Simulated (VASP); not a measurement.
Write the native input for VASP 6.6.1 that does the following.

```yaml
Task: single point
Functional: PBE
Potentials_or_basis: VASP PAW PBE potentials, release 64 (Mg_sv, Ti_sv, N)
Cutoff: 840 eV
k_mesh: 18 × 18 × 10
Occupations: gaussian, width 0.1 eV
Spin: no spin polarisation
Dipole_correction: no
Further_INCAR_settings: ALGO = Normal; EDIFF = 1e-06; NBANDS = 20
```

The structure of MgTiN lies in POSCAR:

```
MgTiN
1.0
    3.3253704418      0.0000000000      0.0000000000
   -1.6626852209      2.8798552796      0.0000000000
    0.0000000000      0.0000000000      5.2648859287
Mg Ti N
1 1 1
Direct
    0.0000000000      0.0000000000      0.0000000000
    0.6666666667      0.3333333333      0.5000000000
    0.3333333333      0.6666666667      0.5000000000
```

The cell was generated, and may not be a known phase.

One way to write it, as run:

INCAR

```
PREC = Accurate ; ENCUT = 840
EDIFF = 1E-6 ; ISMEAR = 0
SIGMA = 0.1 ; LREAL = F
LASPH = T ; NELM = 120
ALGO = Normal ; ISIF = 2
LWAVE = F ; LCHARG = T
GGA = PE ; LELF = T
LVHAR = T ; NBANDS = 20
GGA_COMPAT = F
```

KPOINTS

```
Automatic mesh
0
Gamma
  18 18 10
```

Potentials or basis: VASP PAW PBE potentials, release 64 (Mg_sv, Ti_sv, N).

The run is started by

```bash
$ cat potpaw_PBE.64/Mg_sv/POTCAR potpaw_PBE.64/Ti_sv/POTCAR potpaw_PBE.64/N/POTCAR > POTCAR
$ mpirun -np 1 vasp_std > vasp.out
```

It gave:

```
Pressure               : 0.0 GPa
Band gap on the k mesh : zero (an odd number of electrons rules out a gap without spin polarisation)
```

Run time: 14 min on 1 thread of AMD EPYC 7R43 64-Core Processor (Zen 3), on a shared host, peak memory 0.55 GiB.
